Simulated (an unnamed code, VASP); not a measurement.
This is a calculation of AlAs for VASP 6.6.1.

Contents of INCAR:

```
ALGO = Normal ; EDIFF = 1E-6
ENCUT = 500 ; GGA = PS
GGA_COMPAT = F ; ISIF = 2
ISMEAR = 0 ; LASPH = T
LCHARG = F ; LREAL = F
LWAVE = F ; NBANDS = 11
NELM = 120 ; PREC = Accurate
SIGMA = 0.1
```

The input KPOINTS:

```
k-points
0
Gamma
  8 8 8
```

File POSCAR:

```
AlAs
1.0
    0.0000000000      2.8304000000      2.8304000000
    2.8304000000      0.0000000000      2.8304000000
    2.8304000000      2.8304000000      0.0000000000
As Al
1 1
Direct
    0.2500000000      0.2500000000      0.2500000000
    0.0000000000      0.0000000000      0.0000000000
```

Potentials or basis: VASP PAW PBE potentials, release 64 (As, Al).

The run is started by

```console
$ cat potpaw_PBE.64/As/POTCAR potpaw_PBE.64/Al/POTCAR > POTCAR
$ mpirun -np 1 vasp_std > vasp.out
```

Task: Set up the same calculation for the unnamed code. Potentials there: unnamed-code PAW.

Result: As run (the cutoff follows the program's own potentials):

File input.yaml:

```yaml
crystal:
  lattice:
    - [0.0, 2.8304, 2.8304]
    - [2.8304, 0.0, 2.8304]
    - [2.8304, 2.8304, 0.0]
  atoms:
    - { symbol: As, position: [0.25, 0.25, 0.25] }
    - { symbol: Al, position: [0.0, 0.0, 0.0] }
hamiltonian:
  xc: pbesol
  pseudopotentials: { kind: paw }
kpoints:
  mp_grid: { grid: [8, 8, 8] }
scf:
  occupations: { method: gaussian, width: 0.1 }
output:
  forces: true
  stress: true
  eigenvalues: true
```

Potentials or basis: unnamed-code PAW.

Launch:

```sh
$ dft run input.yaml --threads 1 --pin off --max-ram 3584MiB --backend cpu --events-out ev --progress --plain --runs-dir out
```

Both were run:

|  | VASP | unnamed code | unnamed code less VASP |
| --- | --- | --- | --- |
| gap on the k mesh at the Fermi level (eV) | 1.32 | 1.33 | +0.012 |
| least direct gap on the mesh (eV) | 1.98 | 1.96 | -0.018 |
| pressure (GPa) | 0.8 | 0.5 | -0.28 |

VASP's potentials were made for PBE, not for PBEsol. The functional is the same, so the differences come from potentials, cutoffs and numerics. VASP's potentials hold 8 valence electrons a cell and the unnamed code's 18, so a difference there can come from the potentials and not from the codes.

Cost of the runs:

- unnamed code: 1.5 s of wall time on 1 thread of an Intel Xeon at 2.3 GHz, started by `dft run input.yaml --threads 1 --pin off --max-ram 3584MiB --backend cpu --events-out ev --progress --plain --runs-dir out`.

Each run was timed once on a shared host, so it is rough. A time includes anything else that the run computed. The unnamed code was a development build.
